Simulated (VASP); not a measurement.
# Ca3TiN (P-62m) in VASP: single point with PBE

Aim: the single point of Ca3TiN with PBE.

Everything below comes from runs of VASP 6.6.1. Logs are shortened: lines on timing, memory, paths and dates and some standing lists are left out, and cuts for length are marked.

### Step 1. The cell of the first run

The structure is hexagonal, space group P-62m (No. 189). Conventional cell: a = 4.672 Å, b = 4.672 Å, c = 5.265 Å, α = 90.00°, β = 90.00°, γ = 120.00°. Within 2.8 Å of Ca (site symmetry m2m) lie 2 Ti at 2.15 to 2.52 Å and 4 Ca at 2.36 Å. Ti (site symmetry -62m) has 6 Ca at 2.15 to 2.52 Å and 2 N at 2.63 Å within 2.8 Å. N (site symmetry -62m) has 2 Ti at 2.63 Å and 6 Ca at 3.40 Å within 3.5 Å.

The cell was generated, and may not be a known phase.

### Step 2. Single point, PBE, collinear spin

Input file INCAR:

```
ALGO = Normal
EDIFF = 1E-6
ENCUT = 520
GGA = PE
ISIF = 2
ISMEAR = 0
ISPIN = 2
LASPH = T
LCHARG = T
LELF = T
LMAXMIX = 4
LORBIT = 11
LREAL = F
LVHAR = T
LWAVE = F
MAGMOM = 0 0 0 1 0
NBANDS = 36
NELM = 150
PREC = Accurate
SIGMA = 0.1
```

Input file KPOINTS:

```
k-points
0
Gamma
  6 6 4
```

Input file POSCAR:

```
Ca3TiN
1.0
    4.6723782600      0.0000000000      0.0000000000
   -2.3361891300      4.0463982700      0.0000000000
    0.0000000000      0.0000000000      5.2650005400
Ca Ti N
3 1 1
Direct
    0.5399243400      0.0000000000      0.5000000000
    0.0000000000      0.5399243400      0.5000000000
    0.4600756600      0.4600756600      0.5000000000
    0.0000000000      0.0000000000      0.5000000000
    0.0000000000      0.0000000000      0.0000000000
```

Potentials or basis: VASP PAW PBE potentials, release 64 (Ca_sv, Ti_sv, N).

The run is started by

```sh
> cat potpaw_PBE.64/Ca_sv/POTCAR potpaw_PBE.64/Ti_sv/POTCAR potpaw_PBE.64/N/POTCAR > POTCAR
> mpirun -np 1 vasp_std > vasp.out
```

OUTCAR:

```text
EDIFF = 1E-6
   ENCUT = 520
   GGA = PE
   ISIF = 2
   ISMEAR = 0
   ISPIN = 2
   LASPH = T
   LORBIT = 11
   LREAL = F
   NELM = 150
   PREC = Accurate

 ion  position               nearest neighbor table
   1  0.540  0.000  0.500-   4 2.15   3 2.36   2 2.36   3 2.36   2 2.36   4 2.52
   2  0.000  0.540  0.500-   4 2.15   3 2.36   3 2.36   1 2.36   1 2.36   4 2.52
   3  0.460  0.460  0.500-   4 2.15   2 2.36   2 2.36   1 2.36   1 2.36   4 2.52
   4  0.000  0.000  0.500-   1 2.15   2 2.15   3 2.15   1 2.52   2 2.52   3 2.52
   5  0.000  0.000  0.000-

  LATTYP: Found a hexagonal cell.
 ALAT       =     4.6723782600
 C/A-ratio  =     1.1268352533

  Lattice vectors:

 A1 = (   4.6723782600,   0.0000000000,   0.0000000000)
 A2 = (  -2.3361891300,   4.0463982700,   0.0000000000)
 A3 = (   0.0000000000,   0.0000000000,   5.2650005400)

Analysis of symmetry for initial positions (statically):
=====================================================================
 Subroutine PRICEL returns:
 Original cell was already a primitive cell.

 Routine SETGRP: Setting up the symmetry group for a
 hexagonal supercell.

 Subroutine GETGRP returns: Found 12 space group operations
 (whereof 12 operations were pure point group operations)
 out of a pool of 24 trial point group operations.

The static configuration has the point symmetry D_3h.

Analysis of symmetry for dynamics (positions and initial velocities):
=====================================================================
 Subroutine PRICEL returns:
 Original cell was already a primitive cell.

 Routine SETGRP: Setting up the symmetry group for a
 hexagonal supercell.

 Subroutine GETGRP returns: Found 12 space group operations
 (whereof 12 operations were pure point group operations)
 out of a pool of 24 trial point group operations.

The dynamic configuration has the point symmetry D_3h.

Analysis of structural, dynamic, and magnetic symmetry:
=====================================================================
 Subroutine PRICEL returns:
 Original cell was already a primitive cell.

 Routine SETGRP: Setting up the symmetry group for a
 hexagonal supercell.

 Subroutine GETGRP returns: Found 12 space group operations
 (whereof 12 operations were pure point group operations)
 out of a pool of 24 trial point group operations.

The overall configuration has the point symmetry D_3h.

 Subroutine INISYM returns: Found 12 space group operations
 (whereof 12 operations are pure point group operations),
 and found     1 'primitive' translations

----------------------------------------------------------------------------------------

                                     Primitive cell

  volume of cell :      99.5417

  direct lattice vectors                    reciprocal lattice vectors
     4.672378260  0.000000000  0.000000000     0.214023768  0.123566680  0.000000000
    -2.336189130  4.046398270  0.000000000     0.000000000  0.247133360  0.000000000
     0.000000000  0.000000000  5.265000540     0.000000000  0.000000000  0.189933504

  length of vectors
     4.672378260  4.672378261  5.265000540     0.247133360  0.247133360  0.189933504

  position of ions in fractional coordinates (direct lattice)
     0.539924340  0.000000000  0.500000000
     0.000000000  0.539924340  0.500000000
     0.460075660  0.460075660  0.500000000
     0.000000000  0.000000000  0.500000000
     0.000000000  0.000000000  0.000000000

  ion indices of the primitive-cell ions
   primitive index   ion index
                 1           1
                 2           2
                 3           3
                 4           4
                 5           5

----------------------------------------------------------------------------------------

 KPOINTS: k-points

Automatic generation of k-mesh.
 Grid dimensions read from file:
 generate k-points for:    6    6    4

 Generating k-lattice:

  Cartesian coordinates                     Fractional coordinates (reciprocal lattice)
     0.035670628  0.020594447  0.000000000     0.166666667  0.000000000  0.000000000
     0.000000000  0.041188893  0.000000000     0.000000000  0.166666667  0.000000000
     0.000000000  0.000000000  0.047483376     0.000000000  0.000000000  0.250000000

  Length of vectors
     0.041188893  0.041188893  0.047483376

  Shift w.r.t. Gamma in fractional coordinates (k-lattice)
     0.000000000  0.000000000  0.000000000

 Subroutine IBZKPT returns following result:
 ===========================================

 Found     21 irreducible k-points:

 Following reciprocal coordinates:
            Coordinates               Weight
  0.000000  0.000000  0.000000      1.000000
  0.166667 -0.000000  0.000000      6.000000
  0.333333 -0.000000  0.000000      6.000000
  0.500000 -0.000000  0.000000      3.000000
  0.166667  0.166667  0.000000      6.000000
  0.333333  0.166667  0.000000     12.000000
[... 13 lines left out ...]
  0.333333  0.166667  0.500000     12.000000
  0.333333  0.333333  0.500000      2.000000
   k-points           NKPTS =     21   k-points in BZ     NKDIM =     21   number of bands    NBANDS=     36
   number of dos      NEDOS =    301   number of ions     NIONS =      5
   total plane-waves  NPLWV =  51840
   dimension x,y,z NGX =    36 NGY =   36 NGZ =   40
   dimension x,y,z NGXF=    72 NGYF=   72 NGZF=   80
   ions per type =               3   1   1
   NGX,Y,Z   is equivalent  to a cutoff of  12.81, 12.81, 12.63 a.u.
   NGXF,Y,Z  is equivalent  to a cutoff of  25.62, 25.62, 25.26 a.u.
 SYSTEM =  unknown system
   PREC   = accura    normal or accurate (medium, high low for compatibility)
   ISTART =      0    job   : 0-new  1-cont  2-samecut
   ICHARG =      2    charge: 1-file 2-atom 10-const
   ISPIN  =      2    spin polarized calculation?
   LNONCOLLINEAR =      F non collinear calculations
   LSORBIT =      F    spin-orbit coupling
   LASPH  =      T    aspherical Exc in radial PAW
   ENCUT  =  520.0 eV  38.22 Ry    6.18 a.u.   8.69  8.69  9.79*2*pi/ulx,y,z
   NELM   =    150;   NELMIN=  2; NELMDL= -5     # of ELM steps
   EDIFF  = 0.1E-05   stopping-criterion for ELM
   LREAL  =      F    real-space projection
   EDIFFG = 0.1E-04   stopping-criterion for IOM
   NSW    =      0    number of steps for IOM
   IBRION =     -1    ionic relax: 0-MD 1-quasi-New 2-CG
   NFREE  =      0    steps in history (QN), initial steepest desc. (CG)
   ISIF   =      2    stress and relaxation
   ISYM   =      2    0-nonsym 1-usesym 2-fastsym
   POTIM  = 0.5000    time-step for ionic-motion
   TEBEG  =    0.0;   TEEND  =   0.0 temperature during run
   PSTRESS=    0.0 pullay stress
   NELECT =      47.0000    total number of electrons
   NUPDOWN=      -1.0000    fix difference up-down
   EMIN   =  10.00;   EMAX   =-10.00  energy-range for DOS
   EFERMI =   0.00;   METHOD = LEGACY
   ISMEAR =     0;   SIGMA  =   0.10  broadening in eV -4-tet -1-fermi 0-gaus
   EFERMI_NEDOS =   21; number of points for ismear=-14 and -15
   IALGO  =     38    algorithm
   IMIX   =      4    mixing-type and parameters
     AMIX     =   0.40;   BMIX     =  1.00
     AMIX_MAG =   1.60;   BMIX_MAG =  1.00
  volume/ion in A,a.u.               =      19.91       134.35
  Fermi-wavevector in a.u.,A,eV,Ry     =   1.274791  2.409006 22.110732  1.625093
  Thomas-Fermi vector in A             =   2.407540
   LORBIT       =     11    0 simple, 1 ext, 2 COOP (PROOUT), +10 PAW based schemes
   GGA     = PE    functional components
   LHFCALC =     F    Hartree Fock is set to
   AEXX    =    0.0000 exact exchange contribution
   IVDW    =     0    specifies the selected vdW correction
   LEPSILON=     F    determine dielectric tensor
   LRPA    =     F    only Hartree local field effects (RPA)
 spin polarized calculation
 Gauss-broadening in eV      SIGMA  =   0.10
  energy-cutoff  :      520.00
  volume of cell :       99.54
 maximum number of plane-waves:      2720
 NGX is ok and might be reduce to    36

 number of electron      46.9999993 magnetization      -0.0011391

 number of electron      46.9999993 magnetization       0.0002029

 Free energy of the ion-electron system (eV)
  ---------------------------------------------------
  ext. energy  EPLUGINS =         0.00000000
  ---------------------------------------------------
  free energy    TOTEN  =        -3.00710931 eV

  energy without entropy =       -2.98134346  energy(sigma->0) =       -2.99422638

 E-fermi :   3.9913     XC(G=0):  -9.3881

 val. band max:        3.9774938445   @ k =   0.0000   0.0000   0.2500
 cond. band min:       4.0281662189   @ k =   0.0000   0.0000   0.0000
 fundamental gap:      0.0506723744
 Fermi energy:         3.9912786703

 spin component 1

 k-point     1 :       0.0000    0.0000    0.0000
  band No.  band energies     occupation
      1     -51.9970      1.00000
      2     -37.8261      1.00000
      3     -36.3591      1.00000
      4     -36.3591      1.00000
      5     -28.8678      1.00000
      6     -28.8678      1.00000
[... 27 lines left out ...]
     34       8.8840      0.00000
     35       9.4184      0.00000

 k-point     2 :       0.1667   -0.0000    0.0000
  band No.  band energies     occupation
      1     -51.9960      1.00000
      2     -37.7717      1.00000
      3     -36.4737      1.00000
      4     -36.3601      1.00000
      5     -28.8317      1.00000
      6     -28.7779      1.00000
[... 27 lines left out ...]
     34       8.5517      0.00000
     35       8.9588      0.00000
[... 682 lines left out ...]
     34       8.3476      0.00000
     35       8.8484      0.00000

 k-point    21 :       0.3333    0.3333    0.5000
  band No.  band energies     occupation
      1     -51.9927      1.00000
      2     -37.2496      1.00000
      3     -37.2496      1.00000
      4     -36.3083      1.00000
      5     -28.5883      1.00000
      6     -28.5883      1.00000
[... 27 lines left out ...]
     34       8.3432      0.00000
     35       8.3432      0.00000
 Fermi energy:         3.9912786703

 spin component 2

 k-point     1 :       0.0000    0.0000    0.0000
  band No.  band energies     occupation
      1     -51.9970      1.00000
      2     -37.8261      1.00000
      3     -36.3591      1.00000
      4     -36.3591      1.00000
      5     -28.8678      1.00000
      6     -28.8678      1.00000
[... 27 lines left out ...]
     34       8.8839      0.00000
     35       9.4184      0.00000

 k-point     2 :       0.1667   -0.0000    0.0000
  band No.  band energies     occupation
      1     -51.9960      1.00000
      2     -37.7717      1.00000
      3     -36.4737      1.00000
      4     -36.3601      1.00000
      5     -28.8317      1.00000
      6     -28.7779      1.00000
[... 27 lines left out ...]
     34       8.5517      0.00000
     35       8.9587      0.00000
[... 682 lines left out ...]
     34       8.3476      0.00000
     35       8.8485      0.00000

 k-point    21 :       0.3333    0.3333    0.5000
  band No.  band energies     occupation
      1     -51.9927      1.00000
      2     -37.2496      1.00000
      3     -37.2496      1.00000
      4     -36.3083      1.00000
      5     -28.5883      1.00000
      6     -28.5883      1.00000
[... 27 lines left out ...]
     34       8.3432      0.00000
     35       8.3432      0.00000
 [bands above 35 left out]

------------------------ aborting loop because EDIFF is reached ----------------------------------------

  FORCE on cell =-STRESS in cart. coord.  units (eV):
  Direction    XX          YY          ZZ          XY          YZ          ZX
  --------------------------------------------------------------------------------------
  -------------------------------------------------------------------------------------
  Total       30.4722340     30.4722340    -18.8553296      0.0000000     -0.0000000      0.0000000
  in kB      490.4670503    490.4670505   -303.4867052      0.0000000     -0.0000000      0.0000000
  external PRESSURE =     225.8157985 kB  Pullay stress =       0.0000000 kB

 VOLUME and BASIS-vectors are now :
 -----------------------------------------------------------------------------
  energy-cutoff  :      520.00
  volume of cell :       99.54
      direct lattice vectors                 reciprocal lattice vectors
     4.672378260  0.000000000  0.000000000     0.214023768  0.123566680  0.000000000
    -2.336189130  4.046398270  0.000000000     0.000000000  0.247133360  0.000000000
     0.000000000  0.000000000  5.265000540     0.000000000  0.000000000  0.189933504

 POSITION                                       TOTAL-FORCE (eV/Angst)
 -----------------------------------------------------------------------------------
      2.52273      0.00000      2.63250         1.015114      0.000000     -0.000000
     -1.26137      2.18475      2.63250        -0.507557      0.879115      0.000000
      1.07482      1.86165      2.63250        -0.507557     -0.879115      0.000000
      0.00000      0.00000      2.63250         0.000000      0.000000      0.000000
      0.00000      0.00000      0.00000        -0.000000      0.000000      0.000000
 -----------------------------------------------------------------------------------
    total drift:                               -0.000000     -0.000000      0.000001

  FREE ENERGIE OF THE ION-ELECTRON SYSTEM (eV)
  ---------------------------------------------------
  free  energy   TOTEN  =        -3.0071093055 eV

  energy  without entropy=       -2.9813434636  energy(sigma->0) =       -2.99422638

 total charge

# of ion       s       p       d       tot
------------------------------------------
    1        2.061   5.796   1.135   8.992
    2        2.061   5.796   1.135   8.992
    3        2.061   5.796   1.135   8.992
    4        2.184   6.088   2.738  11.010
    5        1.303   2.033   0.000   3.337
--------------------------------------------------
tot          9.671  25.509   6.143  41.324

 magnetization (x)

# of ion       s       p       d       tot
------------------------------------------
    1        0.000  -0.000  -0.000  -0.000
    2        0.000  -0.000  -0.000  -0.000
    3        0.000  -0.000  -0.000  -0.000
    4        0.000  -0.000   0.000   0.000
    5        0.000   0.000   0.000   0.000
--------------------------------------------------
tot          0.000   0.000   0.000   0.000
```

It took 2.7 min on 1 thread of Intel Xeon Platinum 8488C (Sapphire Rapids), shared host; peak memory 0.33 GiB.

What came out:

* Free energy: -3.0071 eV
* Pressure: 22.6 GPa
* Largest force: 1.015 eV/Å
* Net moment: 0.00 μB per cell
* Valence electrons inside the program's atomic spheres: Ca 8.99; Ti 11.01; N 3.34

Forces in eV/Å, atoms in the order of the input:
```
Ca   1.015  0.000  0.000
Ca  -0.508  0.879  0.000
Ca  -0.508 -0.879  0.000
Ti   0.000  0.000  0.000
N    0.000  0.000  0.000
```

Stress tensor (GPa, compression positive):
```
 49.05   0.00   0.00
  0.00  49.05   0.00
  0.00   0.00 -30.35
```

Caveat: the stress differs along the axes, from -30 to 49 GPa; forces of over 1 eV/Å act on the atoms, so gaps and moduli don't describe the material at rest.
